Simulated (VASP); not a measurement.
Set up this calculation in VASP 6.6.1, as the native input.

| Item | Value |
| --- | --- |
| Task | relaxation of cell and atoms |
| Functional | r2SCAN |
| Potentials or basis | VASP PAW PBE potentials, release 64 (Mg, I) |
| Cutoff | 600 eV |
| k mesh | 6 × 6 × 1 |
| Occupations | fermi-dirac, width 0.02 eV |
| Spin | no spin polarisation |
| Dipole correction | yes |
| Further INCAR settings | ALGO = Normal; EDIFF = 1e-07; IBRION = 2; EDIFFG = -0.005; NSW = 80; ISIF = 3 |

System: MgI2, a slab with vacuum.

```
Mg I
1.0
     4.20651    0.00000    0.00000
    -2.10326    3.64295    0.00000
     0.00000    0.00000   30.41472
Mg I
1 2
Direct
  0.00000 0.00000 0.29591
  0.33333 0.66667 0.35091
  0.66667 0.33333 0.24091
```

The input as run:

POSCAR

```
MgI2
1.0
    4.2065112264      0.0000000000      0.0000000000
   -2.1032556132      3.6429455834      0.0000000000
    0.0000000000      0.0000000000     30.4147164568
Mg I
1 2
Direct
    0.0000000000      0.0000000000      0.2959093836
    0.3333333333      0.6666666667      0.3509081060
    0.6666666667      0.3333333333      0.2409106613
```

INCAR.step1

```
PREC = Accurate
ENCUT = 600
ISMEAR = -1
SIGMA = 0.02
LREAL = False
LASPH = True
NELM = 60
LDIPOL = True
IDIPOL = 3
DIPOL = 0.5 0.5 0.296
GGA = PE
ALGO = Normal
EDIFF = 1E-4
LWAVE = True
LCHARG = False
```

INCAR.step2

```
PREC = Accurate
ENCUT = 600
EDIFF = 1E-7
ISMEAR = -1
SIGMA = 0.02
LREAL = False
LASPH = True
NELM = 60
ALGO = Normal
ISIF = 3
LWAVE = False
LCHARG = False
LDIPOL = True
IDIPOL = 3
DIPOL = 0.5 0.5 0.296
METAGGA = R2SCAN
LMIXTAU = True
IBRION = 2
NSW = 80
EDIFFG = -0.005
ISTART = 1
```

KPOINTS

```
regular mesh
0
Gamma
  6 6 1
```

Potentials or basis: VASP PAW PBE potentials, release 64 (Mg, I).

Command:

```bash
$ cat potpaw_PBE.64/Mg/POTCAR potpaw_PBE.64/I/POTCAR > POTCAR
$ cp INCAR.step1 INCAR
$ mpirun -np 1 vasp_std > vasp.out
$ cp INCAR.step2 INCAR
$ mpirun -np 1 vasp_std > vasp.out
```

It gave:

```
Relaxed cell                          : a = 4.182 Å, b = 4.182 Å, c = 30.285 Å, α = 90.00°, β = 90.00°, γ = 120.00°
Space group after relaxing (to 0.1 Å) : P-3m1 (No. 164)
Energy gained by relaxing             : 1.0 meV/atom
Ionic steps                           : 6
Largest force after relaxing          : 0.005 eV/Å
Band gap on the k mesh                : 4.28 eV (least direct gap 4.71 eV)
```

Caveat: the PAW data sets were made with another functional, which shifts forces and pressure a little; spin-orbit coupling is left out, which moves the levels of the heavy elements.

It took 72 min on 1 thread of Intel Xeon 8259CL, with other jobs on the host, peak memory 0.87 GiB.
